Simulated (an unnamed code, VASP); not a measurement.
## P in VASP and in the unnamed code

File INCAR:

```
ALGO = Normal
EDIFF = 1E-7
ENCUT = 520
GGA = PE
ISIF = 2
ISMEAR = -1
LASPH = True
LCHARG = False
LREAL = False
LWAVE = False
NBANDS = 18
NELM = 80
PREC = Accurate
SIGMA = 0.05
```

The input KPOINTS:

```
k-points
0
Gamma
  15 15 10
```

Contents of POSCAR:

```
P
1.0
    1.6477431241     -5.4650377251      0.0000000000
    1.6477431241      5.4650377251      0.0000000000
    0.0000000000      0.0000000000      4.5436355900
P
4
Direct
    0.9041431300      0.0958568700      0.5888151700
    0.0958568700      0.9041431300      0.4111848300
    0.5958568700      0.4041431300      0.0888151700
    0.4041431300      0.5958568700      0.9111848300
```

input.yaml

```yaml
crystal:
  lattice:
    - [1.6477431241, -5.4650377251, 0.0]
    - [1.6477431241, 5.4650377251, 0.0]
    - [0.0, 0.0, 4.54363559]
  atoms:
    - { symbol: P, position: [0.90414313, 0.09585687, 0.58881517] }
    - { symbol: P, position: [0.09585687, 0.90414313, 0.41118483] }
    - { symbol: P, position: [0.59585687, 0.40414313, 0.08881517] }
    - { symbol: P, position: [0.40414313, 0.59585687, 0.91118483] }
hamiltonian:
  xc: pbe
  pseudopotentials: { kind: paw }
kpoints:
  mp_grid: { grid: [15, 15, 10] }
scf:
  occupations: { method: fermi_dirac, width: 0.05 }
output:
  forces: true
  stress: true
  eigenvalues: true
  write_density: true
  write_potential: true
  elf: true
  volumetric_format: npy
```

Alike in both runs: task single point; functional PBE; k mesh 15 × 15 × 10; occupations fermi-dirac, width 0.05 eV; no spin polarisation.

```csv
,VASP,unnamed code
version,VASP 6.6.1,unnamed code
potentials or method,"VASP PAW PBE potentials, release 64 (P)",unnamed-code PAW
plane-wave cutoff (eV),520,420
valence electrons in the cell,20,20
```

```csv
,VASP,unnamed code,unnamed code less VASP
gap on the k mesh at the Fermi level (eV),0.15,0.14,-0.015
least direct gap on the mesh (eV),0.15,0.14,-0.015
pressure (GPa),1.7,2.0,+0.34
"traceless stress, the component that is largest in VASP (GPa)",-0.27,-0.27,-0.001
rms of the force components (eV/Å),0.166,0.196,+0.0296
```

Atom by atom the forces differ by 0.031 eV/Å (rms over components).

Noted on the unnamed code's run: odd divisions of the mesh miss points on the zone boundary, where band edges often lie, so the gap on the mesh can be too wide.

Cost of the runs:

|  | VASP | unnamed code |
| --- | --- | --- |
| wall time | not given | 20 s |
| run on | 1 core | 2 threads |
| processor | virtual AMD Turin | Arm Neoverse V1 |
| launch command | `mpirun -np 1 vasp_std > vasp.out` | `dft run input.yaml --threads 2 --pin off --max-ram 5120MiB --backend cpu --events-out ev --progress --plain --runs-dir out` |

Each run was timed once on a host shared with other jobs, which can slow it. A run may also have computed things that aren't shown. The unnamed code was a development build.
